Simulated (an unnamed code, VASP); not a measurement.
Two plane-wave programs on Ru

```xyz
2
Lattice="2.7039 0.0000 0.0000 -1.3519 2.3416 0.0000 0.0000 0.0000 4.2817" Properties=species:S:1:pos:R:3 pbc="T T T"
Ru    0.0000    1.5611    1.0704
Ru    1.3519    0.7805    3.2113
```

Alike in both runs: task relaxation of cell and atoms; functional r2SCAN; k mesh 16 × 16 × 9; occupations fermi-dirac, width 0.05 eV; no spin polarisation.

|  | VASP | unnamed code |
| --- | --- | --- |
| version | VASP 6.6.1 | unnamed code |
| potentials or method | VASP PAW PBE potentials, release 64 (Ru_pv) | plane-wave PAW DFT |
| plane-wave cutoff (eV) | 600 | 500 |
| valence electrons in the cell | 28 | 32 |

The unnamed code gave:

```
relaxed volume (Å³/atom)                                                      : 13.51
relaxed length of the cell vector where the two differ most in proportion (Å) : 4.260
```

Estimate VASP's values.

relaxed volume (Å³/atom): 13.55; relaxed length of the cell vector where the two differ most in proportion (Å): 4.264.

VASP's potentials were made for PBE, not for r2SCAN. VASP's potentials hold 28 valence electrons a cell and the unnamed code's 32, so a difference there can come from the potentials and not from the codes.

How long it took:

|  | VASP | unnamed code |
| --- | --- | --- |
| wall time | not given | 10 s |
| run on | 1 core | 2 threads |
| processor | AMD EPYC 9755 | AMD EPYC 7R13 (Zen 3) |
| launch command | `mpirun -np 1 vasp_std > vasp.out` | `dft run input.yaml --threads 2 --pin off --max-ram 20725MiB --backend cpu --events-out ev --progress --plain --runs-dir out` |

Each run was timed once on a host shared with other jobs, which can slow it. The unnamed code's time covers its whole relaxation, of 5 steps. The unnamed code was a development build.
